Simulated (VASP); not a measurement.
# Nb (Im-3m) in VASP: further runs

Runs on Nb. Level: LDA. Tasks: relaxation of cell and atoms, single point.

Program: VASP 6.6.1. These are calculated values, not measurements. Logs are shortened: lines on timing, memory, paths and dates and some standing lists are left out, and cuts for length are marked.

## (1) The cell of the first run

Symmetry: Im-3m, No. 229, cubic system. The conventional cell has a = 3.301 Å, b = 3.301 Å, c = 3.301 Å, α = 90.00°, β = 90.00°, γ = 90.00°. Within 3.8 Å of Nb (site symmetry m-3m) lie 14 Nb at 2.86 to 3.30 Å.

## (2) Relaxation of cell and atoms, LDA

The input, INCAR:

```
SYSTEM = Nb
PREC = Accurate ; ENCUT = 500
EDIFF = 1E-7 ; ISMEAR = -1
SIGMA = 0.1 ; LREAL = .FALSE.
LASPH = .TRUE. ; NELM = 120
ALGO = Normal ; ISIF = 3
LWAVE = .FALSE. ; LCHARG = .FALSE.
GGA = CA ; IBRION = 2
NSW = 60 ; EDIFFG = -0.005
GGA_COMPAT = .FALSE. ; NELMIN = 4
```

The input, KPOINTS:

```
Automatic mesh
0
G
  16 16 16
  0 0 0
```

The input, POSCAR:

```
Nb
1.0
   -1.6503519298      1.6503519298      1.6503519298
    1.6503519298     -1.6503519298      1.6503519298
    1.6503519298      1.6503519298     -1.6503519298
Nb
1
Direct
    0.0000000000      0.0000000000      0.0000000000
```

Potentials or basis: VASP PAW LDA potentials, release 64 (Nb_sv).

Launch:

```bash
cat potpaw_LDA.64/Nb_sv/POTCAR > POTCAR
mpirun -np 1 vasp_std > vasp.out
```

OUTCAR:

```text
SYSTEM = Nb
   PREC = Accurate
   ENCUT = 500
   EDIFF = 1E-7
   ISMEAR = -1
   LREAL = .FALSE.
   LASPH = .TRUE.
   NELM = 120
   ISIF = 3
   GGA = CA
   IBRION = 2
   NSW = 60
   EDIFFG = -0.005
   NELMIN = 4

 ion  position               nearest neighbor table
   1  0.000  0.000  0.000-

  LATTYP: Found a body centered cubic cell.
 ALAT       =     3.3007038596

  Lattice vectors:

 A1 = (  -1.6503519298,   1.6503519298,   1.6503519298)
 A2 = (   1.6503519298,  -1.6503519298,   1.6503519298)
 A3 = (   1.6503519298,   1.6503519298,  -1.6503519298)

Analysis of symmetry for initial positions (statically):
=====================================================================
 Subroutine PRICEL returns:
 Original cell was already a primitive cell.

 Routine SETGRP: Setting up the symmetry group for a
 body centered cubic supercell.

 Subroutine GETGRP returns: Found 48 space group operations
 (whereof 48 operations were pure point group operations)
 out of a pool of 48 trial point group operations.

The static configuration has the point symmetry O_h .

Analysis of symmetry for dynamics (positions and initial velocities):
=====================================================================
 Subroutine PRICEL returns:
 Original cell was already a primitive cell.

 Routine SETGRP: Setting up the symmetry group for a
 body centered cubic supercell.

 Subroutine GETGRP returns: Found 48 space group operations
 (whereof 48 operations were pure point group operations)
 out of a pool of 48 trial point group operations.

The dynamic configuration has the point symmetry O_h .

 Subroutine INISYM returns: Found 48 space group operations
 (whereof 48 operations are pure point group operations),
 and found     1 'primitive' translations

----------------------------------------------------------------------------------------

                                     Primitive cell

  volume of cell :      17.9800

  direct lattice vectors                    reciprocal lattice vectors
    -1.650351930  1.650351930  1.650351930     0.000000000  0.302965683  0.302965683
     1.650351930 -1.650351930  1.650351930     0.302965683  0.000000000  0.302965683
     1.650351930  1.650351930 -1.650351930     0.302965683  0.302965683  0.000000000

  length of vectors
     2.858493393  2.858493393  2.858493393     0.428458178  0.428458178  0.428458178

  position of ions in fractional coordinates (direct lattice)
     0.000000000  0.000000000  0.000000000

  ion indices of the primitive-cell ions
   primitive index   ion index
                 1           1

----------------------------------------------------------------------------------------

 KPOINTS: Automatic mesh

Automatic generation of k-mesh.
 Grid dimensions read from file:
 generate k-points for:   16   16   16

 Generating k-lattice:

  Cartesian coordinates                     Fractional coordinates (reciprocal lattice)
     0.000000000  0.018935355  0.018935355     0.062500000  0.000000000  0.000000000
     0.018935355  0.000000000  0.018935355     0.000000000  0.062500000  0.000000000
     0.018935355  0.018935355  0.000000000     0.000000000  0.000000000  0.062500000

  Length of vectors
     0.026778636  0.026778636  0.026778636

  Shift w.r.t. Gamma in fractional coordinates (k-lattice)
     0.000000000  0.000000000  0.000000000

 Subroutine IBZKPT returns following result:
 ===========================================

 Found    145 irreducible k-points:

 Following reciprocal coordinates:
            Coordinates               Weight
  0.000000  0.000000  0.000000      1.000000
  0.062500  0.000000  0.000000     12.000000
  0.125000  0.000000  0.000000     12.000000
  0.187500  0.000000  0.000000     12.000000
  0.250000  0.000000  0.000000     12.000000
  0.312500  0.000000  0.000000     12.000000
[... 16 lines left out ...]
  0.187500  0.187500  0.000000     24.000000
  0.250000  0.187500 -0.000000     48.000000
 [... further k-points ...]
   k-points           NKPTS =    145   k-points in BZ     NKDIM =    145   number of bands    NBANDS=     10
   number of dos      NEDOS =    301   number of ions     NIONS =      1
   total plane-waves  NPLWV =  13824
   dimension x,y,z NGX =    24 NGY =   24 NGZ =   24
   dimension x,y,z NGXF=    48 NGYF=   48 NGZF=   48
   ions per type =               1
   NGX,Y,Z   is equivalent  to a cutoff of  13.96, 13.96, 13.96 a.u.
   NGXF,Y,Z  is equivalent  to a cutoff of  27.92, 27.92, 27.92 a.u.
 SYSTEM =  Nb
   PREC   = accura    normal or accurate (medium, high low for compatibility)
   ISTART =      0    job   : 0-new  1-cont  2-samecut
   ICHARG =      2    charge: 1-file 2-atom 10-const
   ISPIN  =      1    spin polarized calculation?
   LNONCOLLINEAR =      F non collinear calculations
   LSORBIT =      F    spin-orbit coupling
   LASPH  =      T    aspherical Exc in radial PAW
   ENCUT  =  500.0 eV  36.75 Ry    6.06 a.u.   5.21  5.21  5.21*2*pi/ulx,y,z
   NELM   =    120;   NELMIN=  4; NELMDL= -5     # of ELM steps
   EDIFF  = 0.1E-06   stopping-criterion for ELM
   LREAL  =      F    real-space projection
   EDIFFG = -.5E-02   stopping-criterion for IOM
   NSW    =     60    number of steps for IOM
   IBRION =      2    ionic relax: 0-MD 1-quasi-New 2-CG
   NFREE  =      1    steps in history (QN), initial steepest desc. (CG)
   ISIF   =      3    stress and relaxation
   ISYM   =      2    0-nonsym 1-usesym 2-fastsym
   POTIM  = 0.5000    time-step for ionic-motion
   TEBEG  =    0.0;   TEEND  =   0.0 temperature during run
   PSTRESS=    0.0 pullay stress
   NELECT =      13.0000    total number of electrons
   NUPDOWN=      -1.0000    fix difference up-down
   EMIN   =  10.00;   EMAX   =-10.00  energy-range for DOS
   EFERMI =   0.00;   METHOD = LEGACY
   ISMEAR =    -1;   SIGMA  =   0.10  broadening in eV -4-tet -1-fermi 0-gaus
   EFERMI_NEDOS =   21; number of points for ismear=-14 and -15
   IALGO  =     38    algorithm
   IMIX   =      4    mixing-type and parameters
     AMIX     =   0.40;   BMIX     =  1.00
     AMIX_MAG =   1.60;   BMIX_MAG =  1.00
  volume/ion in A,a.u.               =      17.98       121.34
  Fermi-wavevector in a.u.,A,eV,Ry     =   1.469353  2.776674 29.374942  2.158997
  Thomas-Fermi vector in A             =   2.584740
   LORBIT       =      0    0 simple, 1 ext, 2 COOP (PROOUT), +10 PAW based schemes
   GGA     = CA    functional components
   LHFCALC =     F    Hartree Fock is set to
   AEXX    =    0.0000 exact exchange contribution
   IVDW    =     0    specifies the selected vdW correction
   LEPSILON=     F    determine dielectric tensor
   LRPA    =     F    only Hartree local field effects (RPA)
 conjugate gradient relaxation of ions
 non-spin polarized calculation
  energy-cutoff  :      500.00
  volume of cell :       17.98
 maximum number of plane-waves:       471
 NGX is ok and might be reduce to    24

--------------------------------------- Ionic step        1  -------------------------------------------

 number of electron      13.0000000 magnetization

 Free energy of the ion-electron system (eV)
  ---------------------------------------------------
  ext. energy  EPLUGINS =         0.00000000
  ---------------------------------------------------
  free energy    TOTEN  =       -11.25781289 eV

  energy without entropy =      -11.21058493  energy(sigma->0) =      -11.23419891

------------------------ aborting loop because EDIFF is reached ----------------------------------------

  FORCE on cell =-STRESS in cart. coord.  units (eV):
  Direction    XX          YY          ZZ          XY          YZ          ZX
  --------------------------------------------------------------------------------------
  -------------------------------------------------------------------------------------
  Total       -0.9702807     -0.9702807     -0.9702807      0.0000000     -0.0000000     -0.0000000
  in kB      -86.4606129    -86.4606129    -86.4606129      0.0000000     -0.0000000     -0.0000000
  external PRESSURE =     -86.4606129 kB  Pullay stress =       0.0000000 kB
[... 90 lines left out ...]
  energy  without entropy=      -11.2373807384  energy(sigma->0) =      -11.25959264

--------------------------------------- Ionic step        4  -------------------------------------------

 number of electron      13.0000001 magnetization

 Free energy of the ion-electron system (eV)
  ---------------------------------------------------
  ext. energy  EPLUGINS =         0.00000000
  ---------------------------------------------------
  free energy    TOTEN  =       -11.28183121 eV

  energy without entropy =      -11.23748338  energy(sigma->0) =      -11.25965729

 E-fermi :  11.7264     XC(G=0): -12.9767

 val. band max:       11.7211672868   @ k =  -0.1875   0.1875   0.0625
 cond. band min:      11.7321024374   @ k =  -0.1250   0.1875   0.0625
 fundamental gap:      0.0109351506
 Fermi energy:        11.7263757371

 k-point     1 :       0.0000    0.0000    0.0000
  band No.  band energies     occupation
      1     -42.2936      2.00000
      2     -17.6226      2.00000
      3     -17.6226      2.00000
      4     -17.6226      2.00000
      5       5.7065      2.00000
      6      12.0383      0.08463
      7      12.0383      0.08463
      8      12.0383      0.08463
      9      15.1121      0.00000
     10      15.1121      0.00000
[... 287 lines left out ...]
 k-point    24 :       0.2500    0.1875   -0.0000
  band No.  band energies     occupation
      1     -42.0221      2.00000
      2     -18.8875      2.00000
      3     -18.1451      2.00000
      4     -17.7636      2.00000
      5       8.9000      2.00000
      6      10.3060      2.00000
      7      11.3215      1.96573
      8      14.5147      0.00000
      9      15.9699      0.00000
     10      18.0276      0.00000

 [... further k-points ...]

------------------------ aborting loop because EDIFF is reached ----------------------------------------

  FORCE on cell =-STRESS in cart. coord.  units (eV):
  Direction    XX          YY          ZZ          XY          YZ          ZX
  --------------------------------------------------------------------------------------
  -------------------------------------------------------------------------------------
  Total       -0.0028703     -0.0028703     -0.0028703     -0.0000000      0.0000000     -0.0000000
  in kB       -0.2685664     -0.2685664     -0.2685664     -0.0000000      0.0000000     -0.0000000
  external PRESSURE =      -0.2685664 kB  Pullay stress =       0.0000000 kB
[... 16 lines left out ...]
  FREE ENERGIE OF THE ION-ELECTRON SYSTEM (eV)
  ---------------------------------------------------
  free  energy   TOTEN  =       -11.2818312053 eV

  energy  without entropy=      -11.2374833825  energy(sigma->0) =      -11.25965729

 reached required accuracy - stopping structural energy minimisation
```

Wall time 58 s (1 thread of Intel Xeon (Emerald Rapids), shared host); peak memory 0.15 GiB.

Results:

- Free energy: -11.2818 eV
- Relaxed volume: 17.12 Å³/atom
- Relaxed cell: a = 2.812 Å, b = 2.812 Å, c = 2.812 Å, α = 109.47°, β = 109.47°, γ = 109.47°
- Space group after relaxing (to 0.1 Å): Im-3m (No. 229)
- Energy gained by relaxing: 24.0 meV/atom
- Ionic steps: 4
- Pressure after relaxing: 0.0 GPa
- Band gap on the k mesh: zero (an odd number of electrons rules out a gap without spin polarisation)

Step by step:
```tsv
step	energy change (eV)	largest force (eV/Å)	pressure (GPa)	volume (Å³)
1	0.0000	0.0000	-8.65	17.98
2	0.0743	0.0000	21.88	15.57
3	-0.0240	0.0000	-0.32	17.15
4	-0.0240	0.0000	-0.03	17.12
```

Final structure:
```
Nb
1.0
    -1.62371    1.62371    1.62371
     1.62371   -1.62371    1.62371
     1.62371    1.62371   -1.62371
Nb
1
Direct
  0.00000 0.00000 0.00000
```

Levels at points of the mesh, in eV from the Fermi level:
| k point | band 2 | band 3 | band 4 | band 5 | band 6 | band 7 | band 8 | band 9 | band 10 |
| --- | --- | --- | --- | --- | --- | --- | --- | --- | --- |
| (0.00, 0.00, 0.00) | -29.35 | -29.35 | -29.35 | -6.02 | 0.31 | 0.31 | 0.31 | 3.39 | 3.39 |
| (0.50, 0.00, 0.00) | -30.96 | -29.85 | -29.37 | -3.96 | -1.85 | 2.60 | 3.45 | 4.17 | 6.81 |
| (0.50, 0.50, 0.50) | -30.44 | -30.44 | -30.44 | -4.05 | -4.05 | 5.96 | 5.96 | 5.96 | 9.51 |

## (3) Single point, LDA

This run uses another cell than the first one, of 17.13 Å³/atom.

The input, INCAR:

```
SYSTEM = Nb
PREC = Accurate
ENCUT = 500
EDIFF = 1E-6
ISMEAR = -1
SIGMA = 0.1
LREAL = .False.
LASPH = .True.
NELM = 120
ALGO = Normal
ISIF = 2
LWAVE = .False.
LCHARG = .True.
LELF = .True.
LVHAR = .True.
NBANDS = 12
GGA_COMPAT = .False.
```

The input, KPOINTS:

```
Automatic mesh
0
Gamma
  16 16 16
  0 0 0
```

The input, POSCAR:

```
Nb
1.0
   -1.6240467269      1.6240467269      1.6240467269
    1.6240467269     -1.6240467269      1.6240467269
    1.6240467269      1.6240467269     -1.6240467269
Nb
1
Direct
    0.0000000000      0.0000000000      0.0000000000
```

Potentials or basis: VASP PAW LDA potentials, release 64 (Nb_sv).

Launch:

```bash
cat potpaw_LDA.64/Nb_sv/POTCAR > POTCAR
mpirun -np 1 vasp_std > vasp.out
```

Wall time 24 s (1 thread of Intel Xeon 8481C, shared host); peak memory 0.15 GiB.

The run converged. Its results:

| Item | Value |
| --- | --- |
| Free energy | -11.2808 eV |
| Pressure | -0.2 GPa |
| Band gap on the k mesh | zero (an odd number of electrons rules out a gap without spin polarisation) |

Levels at points of the mesh, in eV from the Fermi level:
```csv
k point,band 4,band 5,band 6,band 7,band 8,band 9
"(0.00, 0.00, 0.00)",-29.35,-6.02,0.31,0.31,0.31,3.38
"(0.50, 0.00, 0.00)",-29.37,-3.96,-1.85,2.59,3.45,4.17
"(0.50, 0.50, 0.50)",-30.44,-4.05,-4.05,5.96,5.96,5.96
```
